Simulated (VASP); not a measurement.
# MoSeS in VASP: single point with r2SCAN

Aim: the single point of MoSeS with r2SCAN.

Everything below comes from runs of VASP 6.6.1. Logs are shortened: lines on timing, memory, paths and dates and some standing lists are left out, and cuts for length are marked.

### Step 1. The cell of the first run

The cell holds a slab with vacuum, 3 atoms: a = 3.282 Å, b = 3.282 Å, c = 24.960 Å, α = 90.00°, β = 90.00°, γ = 120.00°.

### Step 2. Single point, r2SCAN

POSCAR reads:

```
MoSeS
1.0
    3.2816417684      0.0000000000      0.0000000000
   -1.6408208842      2.8419851376      0.0000000000
    0.0000000000      0.0000000000     24.9600000000
S Mo Se
1 1 1
Direct
    0.3333333333      0.6666666667      0.5720327306
    0.6666666667      0.3333333333      0.6325420659
    0.3333333333      0.6666666667      0.6996793469
```

INCAR.step1 reads:

```
SYSTEM = MoSeS
ALGO = Normal
DIPOL = 0.5 0.5 0.635
EDIFF = 1E-5
ENCUT = 440
GGA = PE
GGA_COMPAT = .False.
IDIPOL = 3
ISMEAR = 0
LASPH = .True.
LCHARG = .False.
LDIPOL = .True.
LREAL = .False.
LWAVE = .True.
NBANDS = 20
NELM = 120
NELMDL = -8
PREC = Accurate
SIGMA = 0.04
```

INCAR.step2 reads:

```
SYSTEM = MoSeS
ALGO = Normal
DIPOL = 0.5 0.5 0.635
EDIFF = 1E-6
ENCUT = 440
GGA_COMPAT = .False.
IDIPOL = 3
ISIF = 2
ISMEAR = 0
ISTART = 1
LASPH = .True.
LCHARG = .False.
LDIPOL = .True.
LMIXTAU = .True.
LREAL = .False.
LWAVE = .False.
METAGGA = R2SCAN
NBANDS = 20
NELM = 120
PREC = Accurate
SIGMA = 0.04
```

KPOINTS reads:

```
k-points
0
Gamma
  12 12 1
  0 0 0
```

Potentials or basis: VASP PAW PBE potentials, release 64 (S, Mo_sv, Se).

Launch:

```
> cat potpaw_PBE.64/S/POTCAR potpaw_PBE.64/Mo_sv/POTCAR potpaw_PBE.64/Se/POTCAR > POTCAR
> cp INCAR.step1 INCAR
> mpirun -np 1 vasp_std > vasp.out
> cp INCAR.step2 INCAR
> mpirun -np 1 vasp_std > vasp.out
```

OUTCAR:

```text
SYSTEM = MoSeS
   EDIFF = 1E-6
   ENCUT = 440
   ISIF = 2
   ISMEAR = 0
   ISTART = 1
   LASPH = .True.
   LREAL = .False.
   METAGGA = R2SCAN
   NELM = 120
   PREC = Accurate

 ion  position               nearest neighbor table
   1  0.333  0.667  0.572-   2 2.42   2 2.42   2 2.42
   2  0.667  0.333  0.633-   1 2.42   1 2.42   1 2.42   3 2.53   3 2.53   3 2.53
   3  0.333  0.667  0.700-   2 2.53   2 2.53   2 2.53

  LATTYP: Found a hexagonal cell.
 ALAT       =     3.2816417684
 C/A-ratio  =     7.6059490223

  Lattice vectors:

 A1 = (   3.2816417684,   0.0000000000,   0.0000000000)
 A2 = (  -1.6408208842,   2.8419851376,   0.0000000000)
 A3 = (   0.0000000000,   0.0000000000,  24.9600000000)

Analysis of symmetry for initial positions (statically):
=====================================================================
 Subroutine PRICEL returns:
 Original cell was already a primitive cell.

 Routine SETGRP: Setting up the symmetry group for a
 hexagonal supercell.

 Subroutine GETGRP returns: Found  6 space group operations
 (whereof  6 operations were pure point group operations)
 out of a pool of 24 trial point group operations.

The static configuration has the point symmetry C_3v.

Analysis of symmetry for dynamics (positions and initial velocities):
=====================================================================
 Subroutine PRICEL returns:
 Original cell was already a primitive cell.

 Routine SETGRP: Setting up the symmetry group for a
 hexagonal supercell.

 Subroutine GETGRP returns: Found  6 space group operations
 (whereof  6 operations were pure point group operations)
 out of a pool of 24 trial point group operations.

The dynamic configuration has the point symmetry C_3v.

 Subroutine INISYM returns: Found  6 space group operations
 (whereof  6 operations are pure point group operations),
 and found     1 'primitive' translations

----------------------------------------------------------------------------------------

                                     Primitive cell

  volume of cell :     232.7864

  direct lattice vectors                    reciprocal lattice vectors
     3.281641768  0.000000000  0.000000000     0.304725522  0.175933362  0.000000000
    -1.640820884  2.841985138  0.000000000     0.000000000  0.351866724  0.000000000
     0.000000000  0.000000000 24.960000000     0.000000000  0.000000000  0.040064103

  length of vectors
     3.281641768  3.281641768 24.960000000     0.351866724  0.351866724  0.040064103

  position of ions in fractional coordinates (direct lattice)
     0.333333333  0.666666667  0.572032731
     0.666666667  0.333333333  0.632542066
     0.333333333  0.666666667  0.699679347

  ion indices of the primitive-cell ions
   primitive index   ion index
                 1           1
                 2           2
                 3           3

----------------------------------------------------------------------------------------

 KPOINTS: k-points

Automatic generation of k-mesh.
 Grid dimensions read from file:
 generate k-points for:   12   12    1

 Generating k-lattice:

  Cartesian coordinates                     Fractional coordinates (reciprocal lattice)
     0.025393793  0.014661113  0.000000000     0.083333333  0.000000000  0.000000000
     0.000000000  0.029322227  0.000000000     0.000000000  0.083333333  0.000000000
     0.000000000  0.000000000  0.040064103     0.000000000  0.000000000  1.000000000

  Length of vectors
     0.029322227  0.029322227  0.040064103

  Shift w.r.t. Gamma in fractional coordinates (k-lattice)
     0.000000000  0.000000000  0.000000000

 Subroutine IBZKPT returns following result:
 ===========================================

 Found     19 irreducible k-points:

 Following reciprocal coordinates:
            Coordinates               Weight
  0.000000  0.000000  0.000000      1.000000
  0.083333  0.000000  0.000000      6.000000
  0.166667  0.000000  0.000000      6.000000
  0.250000  0.000000  0.000000      6.000000
  0.333333  0.000000  0.000000      6.000000
  0.416667  0.000000  0.000000      6.000000
[... 11 lines left out ...]
  0.333333  0.250000  0.000000     12.000000
  0.333333  0.333333  0.000000      2.000000
   k-points           NKPTS =     19   k-points in BZ     NKDIM =     19   number of bands    NBANDS=     20
   number of dos      NEDOS =    301   number of ions     NIONS =      3
   total plane-waves  NPLWV = 103680
   dimension x,y,z NGX =    24 NGY =   24 NGZ =  180
   dimension x,y,z NGXF=    48 NGYF=   48 NGZF=  360
   ions per type =               1   1   1
   NGX,Y,Z   is equivalent  to a cutoff of  12.16, 12.16, 11.99 a.u.
   NGXF,Y,Z  is equivalent  to a cutoff of  24.32, 24.32, 23.98 a.u.
 SYSTEM =  MoSeS
   PREC   = accura    normal or accurate (medium, high low for compatibility)
   ISTART =      1    job   : 0-new  1-cont  2-samecut
   ICHARG =      0    charge: 1-file 2-atom 10-const
   ISPIN  =      1    spin polarized calculation?
   LNONCOLLINEAR =      F non collinear calculations
   LSORBIT =      F    spin-orbit coupling
   LASPH  =      T    aspherical Exc in radial PAW
   ENCUT  =  440.0 eV  32.34 Ry    5.69 a.u.   5.61  5.61 42.69*2*pi/ulx,y,z
   NELM   =    120;   NELMIN=  2; NELMDL=  0     # of ELM steps
   EDIFF  = 0.1E-05   stopping-criterion for ELM
   LREAL  =      F    real-space projection
   EDIFFG = 0.1E-04   stopping-criterion for IOM
   NSW    =      0    number of steps for IOM
   IBRION =     -1    ionic relax: 0-MD 1-quasi-New 2-CG
   NFREE  =      0    steps in history (QN), initial steepest desc. (CG)
   ISIF   =      2    stress and relaxation
   ISYM   =      2    0-nonsym 1-usesym 2-fastsym
   POTIM  = 0.5000    time-step for ionic-motion
   TEBEG  =    0.0;   TEEND  =   0.0 temperature during run
   PSTRESS=    0.0 pullay stress
   NELECT =      26.0000    total number of electrons
   NUPDOWN=      -1.0000    fix difference up-down
   EMIN   =  10.00;   EMAX   =-10.00  energy-range for DOS
   EFERMI =   0.00;   METHOD = LEGACY
   ISMEAR =     0;   SIGMA  =   0.04  broadening in eV -4-tet -1-fermi 0-gaus
   EFERMI_NEDOS =   21; number of points for ismear=-14 and -15
   IALGO  =     38    algorithm
   IMIX   =      4    mixing-type and parameters
     AMIX     =   0.40;   BMIX     =  1.00
     AMIX_MAG =   1.60;   BMIX_MAG =  1.00
  volume/ion in A,a.u.               =      77.60       523.64
  Fermi-wavevector in a.u.,A,eV,Ry     =   0.788400  1.489860  8.457041  0.621575
  Thomas-Fermi vector in A             =   1.893334
   LORBIT       =      0    0 simple, 1 ext, 2 COOP (PROOUT), +10 PAW based schemes
   METAGGA = R2SCAN    functional components
   LHFCALC =     F    Hartree Fock is set to
   AEXX    =    0.0000 exact exchange contribution
   IVDW    =     0    specifies the selected vdW correction
   LEPSILON=     F    determine dielectric tensor
   LRPA    =     F    only Hartree local field effects (RPA)
 non-spin polarized calculation
 Gauss-broadening in eV      SIGMA  =   0.04
  energy-cutoff  :      440.00
  volume of cell :      232.79
 maximum number of plane-waves:      4925
 NGX is ok and might be reduce to    24
   NGX = 11   NGY = 11   NGZ = 85

 number of electron      26.0000001 magnetization

 dipolmoment           0.000000      0.000000     -0.036402 electrons x Angstroem

 Free energy of the ion-electron system (eV)
  ---------------------------------------------------
  ext. energy  EPLUGINS =         0.00000000
  ---------------------------------------------------
  free energy    TOTEN  =       -50.91299015 eV

  energy without entropy =      -50.91299015  energy(sigma->0) =      -50.91299015

 E-fermi :  -2.5227     XC(G=0):  -3.1018

 val. band max:       -2.7791252078   @ k =   0.0000   0.0000   0.0000
 cond. band min:      -1.4072033603   @ k =   0.3333   0.3333   0.0000
 fundamental gap:      1.3719218474
 Fermi energy:        -2.5226999176

 k-point     1 :       0.0000    0.0000    0.0000
  band No.  band energies     occupation
      1     -65.7295      2.00000
      2     -39.1259      2.00000
      3     -38.9762      2.00000
      4     -38.9762      2.00000
      5     -17.6869      2.00000
      6     -16.3167      2.00000
[... 12 lines left out ...]
     19       3.0846      0.00000
     20       3.2685      0.00000

 k-point     2 :       0.0833    0.0000    0.0000
  band No.  band energies     occupation
      1     -65.7276      2.00000
      2     -39.1218      2.00000
      3     -38.9964      2.00000
      4     -38.9808      2.00000
      5     -17.5889      2.00000
      6     -16.2726      2.00000
[... 12 lines left out ...]
     19       3.2549      0.00000
     20       3.4371      0.00000

 k-point     3 :       0.1667    0.0000    0.0000
  band No.  band energies     occupation
      1     -65.7225      2.00000
      2     -39.1105      2.00000
      3     -39.0510      2.00000
      4     -38.9933      2.00000
      5     -17.3093      2.00000
      6     -16.1478      2.00000
[... 12 lines left out ...]
     19       3.6572      0.00000
     20       3.8383      0.00000

 k-point     4 :       0.2500    0.0000    0.0000
  band No.  band energies     occupation
      1     -65.7156      2.00000
      2     -39.1248      2.00000
      3     -39.0951      2.00000
      4     -39.0103      2.00000
      5     -16.8940      2.00000
      6     -15.9659      2.00000
[... 314 lines left out ...]
 k-point    18 :       0.3333    0.2500    0.0000
  band No.  band energies     occupation
      1     -65.6990      2.00000
      2     -39.2199      2.00000
      3     -39.1286      2.00000
      4     -39.0584      2.00000
      5     -15.6990      2.00000
      6     -15.4441      2.00000
[... 12 lines left out ...]
     19       5.4222      0.00000
     20       6.7206      0.00000

 k-point    19 :       0.3333    0.3333    0.0000
  band No.  band energies     occupation
      1     -65.6981      2.00000
      2     -39.1991      2.00000
      3     -39.1617      2.00000
      4     -39.0564      2.00000
      5     -15.6233      2.00000
      6     -15.4068      2.00000
[... 12 lines left out ...]
     19       4.8273      0.00000
     20       7.1244      0.00000

------------------------ aborting loop because EDIFF is reached ----------------------------------------

 vacuum level on the upper side and lower side of the slab       (xc-potential included)        -0.335         0.356

  FORCE on cell =-STRESS in cart. coord.  units (eV):
  Direction    XX          YY          ZZ          XY          YZ          ZX
  --------------------------------------------------------------------------------------
  -------------------------------------------------------------------------------------
  Total       -0.8583925     -0.8583925      0.0140855      0.0000000      0.0000000      0.0000000
  in kB       -5.9079789     -5.9079789      0.0969447      0.0000000      0.0000000      0.0000000
  external PRESSURE =      -3.9063377 kB  Pullay stress =       0.0000000 kB

 VOLUME and BASIS-vectors are now :
 -----------------------------------------------------------------------------
  energy-cutoff  :      440.00
  volume of cell :      232.79
      direct lattice vectors                 reciprocal lattice vectors
     3.281641768  0.000000000  0.000000000     0.304725522  0.175933362  0.000000000
    -1.640820884  2.841985138  0.000000000     0.000000000  0.351866724  0.000000000
     0.000000000  0.000000000 24.960000000     0.000000000  0.000000000  0.040064103

 POSITION                                       TOTAL-FORCE (eV/Angst)
 -----------------------------------------------------------------------------------
     -0.00000      1.89466     14.27794        -0.000000     -0.000000      0.010522
      1.64082      0.94733     15.78825         0.000000      0.000000     -0.058020
     -0.00000      1.89466     17.46400         0.000000     -0.000000      0.047498
 -----------------------------------------------------------------------------------
    total drift:                               -0.000000      0.000001     -0.000308

  FREE ENERGIE OF THE ION-ELECTRON SYSTEM (eV)
  ---------------------------------------------------
  free  energy   TOTEN  =       -50.9129901542 eV

  energy  without entropy=      -50.9129901542  energy(sigma->0) =      -50.91299015

 vacuum level on the upper side and lower side of the slab         2.644         3.351
```

Wall time 3.9 min (1 thread of Intel Xeon Platinum 8488C (Sapphire Rapids), shared host); peak memory 0.39 GiB.

What came out:

| Property | Result |
| --- | --- |
| Free energy | -50.9130 eV |
| Largest force | 0.058 eV/Å |
| Band gap on the k mesh | 1.37 eV (least direct gap 1.55 eV) |

Forces in eV/Å, atoms in the order of the input:
```
S    0.000  0.000  0.011
Mo   0.000  0.000 -0.058
Se   0.000  0.000  0.047
```

Levels at points of the mesh, in eV from the valence-band top:
```csv
k point,band 9,band 10,band 11,band 12,band 13,band 14,band 15,band 16,band 17,band 18
"(0.00, 0.00, 0.00)",-2.86,-1.98,-1.56,-1.56,0.00,2.76,2.76,3.10,3.10,5.29
"(0.50, 0.00, 0.00)",-4.18,-3.34,-2.03,-1.14,-0.75,1.95,2.41,3.83,4.24,6.12
```

Caveat: the PAW data sets were made with another functional, which shifts forces and pressure a little.
